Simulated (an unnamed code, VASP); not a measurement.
**One calculation of MoOs, two programs**

The input INCAR:

```
SYSTEM = MoOs
PREC     = Accurate       ! precision mode
ENCUT    = 560            ! plane-wave cutoff, eV
EDIFF    = 1E-6           ! SCF threshold, eV
ISMEAR   = 0              ! smearing method
SIGMA    = 0.15           ! smearing width, eV
LREAL    = .False.        ! projectors in reciprocal space
LASPH    = .True.         ! aspherical terms in the spheres
NELM     = 120            ! most SCF steps
ALGO     = Normal         ! electronic algorithm
ISIF     = 2              ! what is computed and relaxed
LWAVE    = .False.        ! write WAVECAR
LCHARG   = .True.         ! write CHGCAR
GGA      = CA             ! functional
LELF     = .True.         ! ELF
LVHAR    = .True.       
NBANDS   = 22             ! bands
GGA_COMPAT= .False.
```

KPOINTS

```
regular mesh
0
Gamma
  21 21 12
  0 0 0
```

File POSCAR:

```
MoOs
1.0
    2.8601559164      0.0000000000      0.0000000000
   -1.4300779582      2.4769676824      0.0000000000
    0.0000000000      0.0000000000      4.2633541413
Mo Os
1 1
Direct
    0.6666666667      0.3333333333      0.5000000000
    0.3333333333      0.6666666667      0.0000000000
```

Input for the unnamed code:

```yaml
crystal:
  lattice:
    - [2.8601559164, 0.0, 0.0]
    - [-1.4300779582, 2.4769676824, 0.0]
    - [0.0, 0.0, 4.2633541413]
  atoms:
    - { symbol: Mo, position: [0.6666666667, 0.3333333333, 0.5] }
    - { symbol: Os, position: [0.3333333333, 0.6666666667, 0.0] }
basis:
  ecutwfc: 420
kpoints:
  mp_grid: { grid: [21, 21, 12] }
hamiltonian:
  xc: lda
scf:
  occupations: { method: gaussian, width: 0.15 }
output:
  forces: true
  stress: true
  eigenvalues: true
```

Alike in both runs: task single point; functional LDA; k mesh 21 × 21 × 12; occupations gaussian, width 0.15 eV; no spin polarisation.

|  | VASP | unnamed code |
| --- | --- | --- |
| version | VASP 6.6.1 | unnamed code |
| potentials or method | VASP PAW LDA potentials, release 64 (Mo_sv, Os_sv_GW) | scalar-relativistic, plane waves, PAW |
| plane-wave cutoff (eV) | 560 | 420 |
| valence electrons in the cell | 30 | 30 |

```tsv
	VASP	unnamed code	unnamed code less VASP
gap on the k mesh at the Fermi level (eV)	none	none	-
pressure (GPa)	-13.4	-13.9	-0.54
traceless stress, the component that is largest in VASP (GPa)	16.67	16.54	-0.128
```

LDA's correlation is that of Perdew and Zunger in VASP and of Perdew and Wang (1992) in the unnamed code. A gap of «none» marks a metal or a gap that the smearing closes.

Neither program's run includes spin-orbit coupling.
